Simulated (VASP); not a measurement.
# PtSe2 in VASP: settings compared

Aim: see how the results for PtSe2 move with the level of theory and the settings. Levels: PBE, r2SCAN. Tasks: single point.

Program: VASP 6.6.1. These are calculated values, not measurements. Logs are shortened: lines on timing, memory, paths and dates and some standing lists are left out, and cuts for length are marked.

### Step 1. The cell of the first run

The cell holds a slab with vacuum, 3 atoms: a = 3.610 Å, b = 3.610 Å, c = 30.062 Å, α = 90.00°, β = 90.00°, γ = 120.00°.

### Step 2. Single point, PBE (strain -2.5%)

The input, INCAR:

```
  PREC = Accurate
  ENCUT = 520
  EDIFF = 1E-6
  ISMEAR = -1
  SIGMA = 0.02
  LREAL = F
  LASPH = T
  NELM = 100
  ALGO = Normal
  ISIF = 2
  LWAVE = F
  LCHARG = F
  LDIPOL = T
  IDIPOL = 3
  DIPOL = 0.5 0.5 0.299
  GGA = PE
  NBANDS = 18
```

The input, KPOINTS:

```
Automatic mesh
0
Gamma
  12 12 1
```

The input, POSCAR:

```
PtSe2
1.0
    3.6102165854      0.0000000000      0.0000000000
   -1.8051082927      3.1265392762      0.0000000000
    0.0000000000      0.0000000000     30.0620632936
Pt Se
1 2
Direct
    0.0000000000      0.0000000000      0.2993806484
    0.3333333333      0.6666666667      0.3449279728
    0.6666666667      0.3333333333      0.2538333239
```

Potentials or basis: VASP PAW PBE potentials, release 64 (Pt, Se).

The run is started by

```
$ cat potpaw_PBE.64/Pt/POTCAR potpaw_PBE.64/Se/POTCAR > POTCAR
$ mpirun -np 1 vasp_std > vasp.out
```

OUTCAR:

```text
PREC = Accurate
   ENCUT = 520
   EDIFF = 1E-6
   ISMEAR = -1
   LREAL = F
   LASPH = T
   NELM = 100
   ISIF = 2
   GGA = PE

 ion  position               nearest neighbor table
   1  0.000  0.000  0.299-   2 2.49   2 2.49   2 2.49   3 2.49   3 2.49   3 2.49
   2  0.333  0.667  0.345-   1 2.49   1 2.49   1 2.49
   3  0.667  0.333  0.254-   1 2.49   1 2.49   1 2.49

  LATTYP: Found a hexagonal cell.
 ALAT       =     3.6102165854
 C/A-ratio  =     8.3269417727

  Lattice vectors:

 A1 = (   3.6102165854,   0.0000000000,   0.0000000000)
 A2 = (  -1.8051082927,   3.1265392762,   0.0000000000)
 A3 = (   0.0000000000,   0.0000000000,  30.0620632936)

Analysis of symmetry for initial positions (statically):
=====================================================================
 Subroutine PRICEL returns:
 Original cell was already a primitive cell.

 Routine SETGRP: Setting up the symmetry group for a
 hexagonal supercell.

 Subroutine GETGRP returns: Found 12 space group operations
 (whereof  6 operations were pure point group operations)
 out of a pool of 24 trial point group operations.

The static configuration has the point symmetry C_3v.
 The point group associated with its full space group is D_3d.

Analysis of symmetry for dynamics (positions and initial velocities):
=====================================================================
 Subroutine PRICEL returns:
 Original cell was already a primitive cell.

 Routine SETGRP: Setting up the symmetry group for a
 hexagonal supercell.

 Subroutine GETGRP returns: Found 12 space group operations
 (whereof  6 operations were pure point group operations)
 out of a pool of 24 trial point group operations.

The dynamic configuration has the point symmetry C_3v.
 The point group associated with its full space group is D_3d.

 Subroutine INISYM returns: Found 12 space group operations
 (whereof  6 operations are pure point group operations),
 and found     1 'primitive' translations

----------------------------------------------------------------------------------------

                                     Primitive cell

  volume of cell :     339.3251

  direct lattice vectors                    reciprocal lattice vectors
     3.610216585  0.000000000  0.000000000     0.276991692  0.159921228  0.000000000
    -1.805108293  3.126539276  0.000000000     0.000000000  0.319842456  0.000000000
     0.000000000  0.000000000 30.062063294     0.000000000  0.000000000  0.033264516

  length of vectors
     3.610216585  3.610216585 30.062063294     0.319842456  0.319842456  0.033264516

  position of ions in fractional coordinates (direct lattice)
     0.000000000  0.000000000  0.299380648
     0.333333333  0.666666667  0.344927973
     0.666666667  0.333333333  0.253833324

  ion indices of the primitive-cell ions
   primitive index   ion index
                 1           1
                 2           2
                 3           3

----------------------------------------------------------------------------------------

 KPOINTS: Automatic mesh

Automatic generation of k-mesh.
 Grid dimensions read from file:
 generate k-points for:   12   12    1

 Generating k-lattice:

  Cartesian coordinates                     Fractional coordinates (reciprocal lattice)
     0.023082641  0.013326769  0.000000000     0.083333333  0.000000000  0.000000000
     0.000000000  0.026653538  0.000000000     0.000000000  0.083333333  0.000000000
     0.000000000  0.000000000  0.033264516     0.000000000  0.000000000  1.000000000

  Length of vectors
     0.026653538  0.026653538  0.033264516

  Shift w.r.t. Gamma in fractional coordinates (k-lattice)
     0.000000000  0.000000000  0.000000000

 Subroutine IBZKPT returns following result:
 ===========================================

 Found     19 irreducible k-points:

 Following reciprocal coordinates:
            Coordinates               Weight
  0.000000  0.000000  0.000000      1.000000
  0.083333  0.000000  0.000000      6.000000
  0.166667  0.000000  0.000000      6.000000
  0.250000  0.000000  0.000000      6.000000
  0.333333 -0.000000  0.000000      6.000000
  0.416667  0.000000  0.000000      6.000000
[... 11 lines left out ...]
  0.333333  0.250000  0.000000     12.000000
  0.333333  0.333333  0.000000      2.000000
   k-points           NKPTS =     19   k-points in BZ     NKDIM =     19   number of bands    NBANDS=     18
   number of dos      NEDOS =    301   number of ions     NIONS =      3
   total plane-waves  NPLWV = 175616
   dimension x,y,z NGX =    28 NGY =   28 NGZ =  224
   dimension x,y,z NGXF=    56 NGYF=   56 NGZF=  448
   ions per type =               1   2
   NGX,Y,Z   is equivalent  to a cutoff of  12.89, 12.89, 12.39 a.u.
   NGXF,Y,Z  is equivalent  to a cutoff of  25.79, 25.79, 24.77 a.u.
 SYSTEM =  unknown system
   PREC   = accura    normal or accurate (medium, high low for compatibility)
   ISTART =      0    job   : 0-new  1-cont  2-samecut
   ICHARG =      2    charge: 1-file 2-atom 10-const
   ISPIN  =      1    spin polarized calculation?
   LNONCOLLINEAR =      F non collinear calculations
   LSORBIT =      F    spin-orbit coupling
   LASPH  =      T    aspherical Exc in radial PAW
   ENCUT  =  520.0 eV  38.22 Ry    6.18 a.u.   6.71  6.71 55.90*2*pi/ulx,y,z
   NELM   =    100;   NELMIN=  2; NELMDL= -5     # of ELM steps
   EDIFF  = 0.1E-05   stopping-criterion for ELM
   LREAL  =      F    real-space projection
   EDIFFG = 0.1E-04   stopping-criterion for IOM
   NSW    =      0    number of steps for IOM
   IBRION =     -1    ionic relax: 0-MD 1-quasi-New 2-CG
   NFREE  =      0    steps in history (QN), initial steepest desc. (CG)
   ISIF   =      2    stress and relaxation
   ISYM   =      2    0-nonsym 1-usesym 2-fastsym
   POTIM  = 0.5000    time-step for ionic-motion
   TEBEG  =    0.0;   TEEND  =   0.0 temperature during run
   PSTRESS=    0.0 pullay stress
   NELECT =      22.0000    total number of electrons
   NUPDOWN=      -1.0000    fix difference up-down
   EMIN   =  10.00;   EMAX   =-10.00  energy-range for DOS
   EFERMI =   0.00;   METHOD = LEGACY
   ISMEAR =    -1;   SIGMA  =   0.02  broadening in eV -4-tet -1-fermi 0-gaus
   EFERMI_NEDOS =   21; number of points for ismear=-14 and -15
   IALGO  =     38    algorithm
   IMIX   =      4    mixing-type and parameters
     AMIX     =   0.40;   BMIX     =  1.00
     AMIX_MAG =   1.60;   BMIX_MAG =  1.00
  volume/ion in A,a.u.               =     113.11       763.29
  Fermi-wavevector in a.u.,A,eV,Ry     =   0.657674  1.242823  5.884990  0.432535
  Thomas-Fermi vector in A             =   1.729255
   LORBIT       =      0    0 simple, 1 ext, 2 COOP (PROOUT), +10 PAW based schemes
   GGA     = PE    functional components
   LHFCALC =     F    Hartree Fock is set to
   AEXX    =    0.0000 exact exchange contribution
   IVDW    =     0    specifies the selected vdW correction
   LEPSILON=     F    determine dielectric tensor
   LRPA    =     F    only Hartree local field effects (RPA)
 non-spin polarized calculation
  energy-cutoff  :      520.00
  volume of cell :      339.33
 maximum number of plane-waves:      9191
 NGX is ok and might be reduce to    28
   NGX = 13   NGY = 13   NGZ =111

 dipolmoment           0.000000      0.000000     -0.000015 electrons x Angstroem

 number of electron      22.0000000 magnetization

 dipolmoment           0.000000      0.000000      0.000004 electrons x Angstroem

 Free energy of the ion-electron system (eV)
  ---------------------------------------------------
  ext. energy  EPLUGINS =         0.00000000
  ---------------------------------------------------
  free energy    TOTEN  =       -14.19575379 eV

  energy without entropy =      -14.19575379  energy(sigma->0) =      -14.19575379

 E-fermi :  -2.9800     XC(G=0):  -2.3692

 val. band max:       -3.4294383431   @ k =   0.0833   0.0000   0.0000
 cond. band min:      -2.1988374817   @ k =   0.2500   0.2500   0.0000
 fundamental gap:      1.2306008614
 Fermi energy:        -2.9800470048

 k-point     1 :       0.0000    0.0000    0.0000
  band No.  band energies     occupation
      1     -17.8393      2.00000
      2     -16.1104      2.00000
      3      -9.0760      2.00000
      4      -8.7341      2.00000
      5      -8.7341      2.00000
      6      -6.5921      2.00000
[... 10 lines left out ...]
     17       2.0839      0.00000
     18       2.4298      0.00000

 k-point     2 :       0.0833    0.0000    0.0000
  band No.  band energies     occupation
      1     -17.7571      2.00000
      2     -16.1062      2.00000
      3      -8.9911      2.00000
      4      -8.7702      2.00000
      5      -8.6895      2.00000
      6      -6.7018      2.00000
[... 10 lines left out ...]
     17       2.3922      0.00000
     18       2.5844      0.00000

 k-point     3 :       0.1667    0.0000    0.0000
  band No.  band energies     occupation
      1     -17.5209      2.00000
      2     -16.0954      2.00000
      3      -8.8649      2.00000
      4      -8.7173      2.00000
      5      -8.5760      2.00000
      6      -7.1093      2.00000
[... 10 lines left out ...]
     17       2.7307      0.00000
     18       2.9645      0.00000

 k-point     4 :       0.2500    0.0000    0.0000
  band No.  band energies     occupation
      1     -17.1644      2.00000
      2     -16.0822      2.00000
      3      -8.9049      2.00000
      4      -8.4562      2.00000
      5      -8.3919      2.00000
      6      -7.7743      2.00000
[... 270 lines left out ...]
      4      -8.6510      2.00000
      5      -8.1045      2.00000
      6      -7.5353      2.00000
[... 10 lines left out ...]
     17       4.8855      0.00000
     18       4.8945      0.00000

 k-point    18 :       0.3333    0.2500    0.0000
  band No.  band energies     occupation
      1     -16.1088      2.00000
      2     -16.0378      2.00000
      3      -9.3229      2.00000
      4      -8.6962      2.00000
      5      -8.2628      2.00000
      6      -7.3555      2.00000
[... 10 lines left out ...]
     17       5.1952      0.00000
     18       5.7062      0.00000

 k-point    19 :       0.3333    0.3333    0.0000
  band No.  band energies     occupation
      1     -16.0368      2.00000
      2     -16.0368      2.00000
      3      -9.0258      2.00000
      4      -8.7237      2.00000
      5      -8.7237      2.00000
      6      -7.2166      2.00000
[... 10 lines left out ...]
     17       5.2460      0.00000
     18       5.8072      0.00000

------------------------ aborting loop because EDIFF is reached ----------------------------------------

 vacuum level on the upper side and lower side of the slab       (xc-potential included)        -0.080        -0.085

  FORCE on cell =-STRESS in cart. coord.  units (eV):
  Direction    XX          YY          ZZ          XY          YZ          ZX
  --------------------------------------------------------------------------------------
  -------------------------------------------------------------------------------------
  Total        2.8437402      2.8437402      0.3067582      0.0000000      0.0000000     -0.0000000
  in kB       13.4271726     13.4271726      1.4484077      0.0000000      0.0000000     -0.0000000
  external PRESSURE =       9.4342510 kB  Pullay stress =       0.0000000 kB

 VOLUME and BASIS-vectors are now :
 -----------------------------------------------------------------------------
  energy-cutoff  :      520.00
  volume of cell :      339.33
      direct lattice vectors                 reciprocal lattice vectors
     3.610216585  0.000000000  0.000000000     0.276991692  0.159921228  0.000000000
    -1.805108293  3.126539276  0.000000000     0.000000000  0.319842456  0.000000000
     0.000000000  0.000000000 30.062063294     0.000000000  0.000000000  0.033264516

 POSITION                                       TOTAL-FORCE (eV/Angst)
 -----------------------------------------------------------------------------------
      0.00000      0.00000      9.00000        -0.000000      0.000000      0.000000
     -0.00000      2.08436     10.36925        -0.000000      0.000000      0.225497
      1.80511      1.04218      7.63075         0.000000     -0.000000     -0.225497
 -----------------------------------------------------------------------------------
    total drift:                                0.000000     -0.000000      0.000082

  FREE ENERGIE OF THE ION-ELECTRON SYSTEM (eV)
  ---------------------------------------------------
  free  energy   TOTEN  =       -14.1957537879 eV

  energy  without entropy=      -14.1957537879  energy(sigma->0) =      -14.19575379

 vacuum level on the upper side and lower side of the slab         1.938         1.938
```

Run time: 2.1 min. Hardware: 1 thread of Intel Xeon Platinum 8259CL at 2.50GHz (Skylake/Cascade Lake), shared host; peak memory 0.5 GiB.

What came out:

```yaml
Free_energy: -14.1958 eV
Largest_force: 0.225 eV/Å
Band_gap_on_the_k_mesh: 1.23 eV, indirect (least direct gap 1.57 eV)
```

Forces on the atoms (eV/Å):
```
Pt   0.000  0.000  0.000
Se   0.000  0.000  0.225
Se   0.000  0.000 -0.225
```

Levels at points of the mesh, in eV from the valence-band top:
| k point | band 7 | band 8 | band 9 | band 10 | band 11 | band 12 | band 13 | band 14 | band 15 | band 16 |
| --- | --- | --- | --- | --- | --- | --- | --- | --- | --- | --- |
| (0.00, 0.00, 0.00) | -3.16 | -1.66 | -1.06 | -0.01 | -0.01 | 2.93 | 2.93 | 4.37 | 4.97 | 5.40 |
| (0.50, 0.00, 0.00) | -2.65 | -2.46 | -2.06 | -1.84 | -1.81 | 2.38 | 2.60 | 4.48 | 5.93 | 7.31 |

Caveat: the cell differs from its parent crystal (strain -2.5%); spin-orbit coupling is left out, which moves the levels of the heavy elements.

### Step 3. Single point, PBE (strain -1.0%)

The input, INCAR:

```
ALGO = Normal
DIPOL = 0.5 0.5 0.299
EDIFF = 1E-7
ENCUT = 520
GGA = PE
IDIPOL = 3
ISIF = 2
ISMEAR = -1
LASPH = T
LCHARG = T
LDIPOL = T
LELF = T
LREAL = F
LVACPOTAV = T
LVHAR = T
LWAVE = F
NBANDS = 18
NELM = 100
PREC = Accurate
SIGMA = 0.02
```

The input, KPOINTS:

```
k-points
0
Gamma
  12 12 1
```

The input, POSCAR:

```
PtSe2
1.0
    3.6657583790      0.0000000000      0.0000000000
   -1.8328791895      3.1746398804      0.0000000000
    0.0000000000      0.0000000000     30.0620632936
Pt Se
1 2
Direct
    0.0000000000      0.0000000000      0.2993806484
    0.3333333333      0.6666666667      0.3438908956
    0.6666666667      0.3333333333      0.2548704011
```

Potentials or basis: VASP PAW PBE potentials, release 64 (Pt, Se).

The run is started by

```
$ cat potpaw_PBE.64/Pt/POTCAR potpaw_PBE.64/Se/POTCAR > POTCAR
$ mpirun -np 1 vasp_std > vasp.out
```

It took 3.7 min on 1 thread of Intel Xeon Platinum 8259CL at 2.50GHz (Skylake/Cascade Lake), shared host; peak memory 0.5 GiB.

It converged, with:

- Free energy: -14.2594 eV
- Largest force: 0.198 eV/Å
- Band gap on the k mesh: 1.34 eV, indirect (least direct gap 1.66 eV)
- Ionisation potential of the upper face: 5.57 eV

Forces in eV/Å, atoms in the order of the input:
```
Pt   0.000  0.000  0.000
Se   0.000  0.000  0.198
Se   0.000  0.000 -0.198
```

Levels at points of the mesh, in eV from the valence-band top:
| k point | band 7 | band 8 | band 9 | band 10 | band 11 | band 12 | band 13 | band 14 | band 15 | band 16 |
| --- | --- | --- | --- | --- | --- | --- | --- | --- | --- | --- |
| (0.00, 0.00, 0.00) | -3.01 | -1.43 | -0.81 | -0.01 | -0.01 | 2.97 | 2.97 | 4.48 | 5.13 | 5.56 |
| (0.50, 0.00, 0.00) | -2.46 | -2.38 | -2.02 | -1.82 | -1.61 | 2.42 | 2.68 | 4.61 | 6.08 | 7.50 |

Caveat: the cell differs from its parent crystal (strain -1.0%); spin-orbit coupling is left out, which moves the levels of the heavy elements.

### Step 4. Single point, PBE

This run uses another cell than the first one, of 118.98 Å³/atom, 1.052 times its volume.

The input, INCAR:

```
  PREC = Accurate
  ENCUT = 520
  EDIFF = 1E-6
  ISMEAR = -1
  SIGMA = 0.02
  LREAL = False
  LASPH = True
  NELM = 100
  ALGO = Normal
  ISIF = 2
  LWAVE = False
  LCHARG = True
  LDIPOL = True
  IDIPOL = 3
  DIPOL = 0.5 0.5 0.299
  GGA = PE
  LELF = True
  LVHAR = True
  LVACPOTAV = True
  NBANDS = 18
```

The input, KPOINTS:

```
regular mesh
0
Gamma
  12 12 1
```

The input, POSCAR:

```
PtSe2
1.0
    3.7027862415      0.0000000000      0.0000000000
   -1.8513931207      3.2067069499      0.0000000000
    0.0000000000      0.0000000000     30.0620632936
Pt Se
1 2
Direct
    0.0000000000      0.0000000000      0.2993806484
    0.3333333333      0.6666666667      0.3432360097
    0.6666666667      0.3333333333      0.2555252870
```

The run is started by

```
$ cat potpaw_PBE.64/Pt/POTCAR potpaw_PBE.64/Se/POTCAR > POTCAR
$ mpirun -np 1 vasp_std > vasp.out
```

It took 3 min on 1 thread of Intel Xeon Platinum 8259CL at 2.50GHz (Skylake/Cascade Lake), shared host; peak memory 0.49 GiB.

The run converged. Its results:

| Quantity | Value |
| --- | --- |
| Free energy | -14.2839 eV |
| Largest force | 0.175 eV/Å |
| Band gap on the k mesh | 1.38 eV, indirect (least direct gap 1.67 eV) |

Forces in eV/Å, atoms in the order of the input:
```
Pt   0.000  0.000  0.000
Se   0.000  0.000  0.175
Se   0.000  0.000 -0.175
```

Levels at points of the mesh, in eV from the valence-band top:
```csv
k point,band 9,band 10,band 11,band 12,band 13,band 14
"(0.00, 0.00, 0.00)",-0.67,0.00,0.00,2.99,2.99,4.52
"(0.50, 0.00, 0.00)",-1.98,-1.82,-1.47,2.42,2.72,4.68
```

Caveat: spin-orbit coupling is left out, which moves the levels of the heavy elements.

### Step 5. Single point, PBE (strain +0.5%)

The input, INCAR:

```
ALGO = Normal
DIPOL = 0.5 0.5 0.299
EDIFF = 1E-6
ENCUT = 520
GGA = PE
IDIPOL = 3
ISIF = 2
ISMEAR = -1
LASPH = True
LCHARG = True
LDIPOL = True
LELF = True
LREAL = False
LVACPOTAV = True
LVHAR = True
LWAVE = False
NBANDS = 18
NELM = 80
PREC = Accurate
SIGMA = 0.02
```

The input, KPOINTS:

```
k-points
0
Gamma
  12 12 1
```

The input, POSCAR:

```
PtSe2
1.0
    3.7213001727      0.0000000000      0.0000000000
   -1.8606500863      3.2227404847      0.0000000000
    0.0000000000      0.0000000000     30.0620632936
Pt Se
1 2
Direct
    0.0000000000      0.0000000000      0.2993806484
    0.3333333333      0.6666666667      0.3429034344
    0.6666666667      0.3333333333      0.2558578623
```

The run is started by

```
$ cat potpaw_PBE.64/Pt/POTCAR potpaw_PBE.64/Se/POTCAR > POTCAR
$ mpirun -np 1 vasp_std > vasp.out
```

Run time: 2.7 min. Hardware: 1 thread of Intel Xeon Platinum 8259CL at 2.50GHz (Skylake/Cascade Lake), shared host; peak memory 0.5 GiB.

Results (log left out):

```yaml
Free_energy: -14.2908 eV
Largest_force: 0.168 eV/Å
Band_gap_on_the_k_mesh: 1.40 eV, indirect (least direct gap 1.63 eV)
Ionisation_potential_of_the_upper_face: 5.70 eV
```

Forces in eV/Å, atoms in the order of the input:
```
Pt   0.000  0.000  0.000
Se   0.000  0.000  0.168
Se   0.000  0.000 -0.168
```

Levels at points of the mesh, in eV from the valence-band top:
| k point | band 7 | band 8 | band 9 | band 10 | band 11 | band 12 | band 13 | band 14 | band 15 | band 16 |
| --- | --- | --- | --- | --- | --- | --- | --- | --- | --- | --- |
| (0.00, 0.00, 0.00) | -2.86 | -1.23 | -0.61 | 0.00 | 0.00 | 2.99 | 2.99 | 4.54 | 5.22 | 5.59 |
| (0.50, 0.00, 0.00) | -2.32 | -2.30 | -1.95 | -1.82 | -1.40 | 2.42 | 2.74 | 4.72 | 6.20 | 7.65 |

Caveat: the cell differs from its parent crystal (strain +0.5%); spin-orbit coupling is left out, which moves the levels of the heavy elements.

(Part 1 of 2 ends here.)
